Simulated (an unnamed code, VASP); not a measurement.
## One calculation of SrO3, two programs

```
O Sr
1.0
     3.76774    0.00000    0.00000
     0.00000    3.76774    0.00000
     0.00000    0.00000    3.76774
O Sr
3 1
Cartesian
  0.0000 1.8839 1.8839
  1.8839 0.0000 1.8839
  1.8839 1.8839 0.0000
  0.0000 0.0000 0.0000
```

Alike in both runs: task single point; functional PBE; k mesh 9 × 9 × 9; occupations gaussian, width 0.0899 eV; no spin polarisation.

|  | VASP | unnamed code |
| --- | --- | --- |
| version | VASP 6.6.1 | unnamed code |
| potentials or method | VASP PAW PBE potentials, release 64 (O, Sr_sv), cutoff 600 eV | PAW plane waves |
| valence electrons in the cell | 28 | 28 |

The unnamed code gave:

| Item | Value |
| --- | --- |
| pressure (GPa) | -5.3 |

**Question.** What did VASP give for the same quantities?

**Answer.** Pressure (GPa): -5.1.
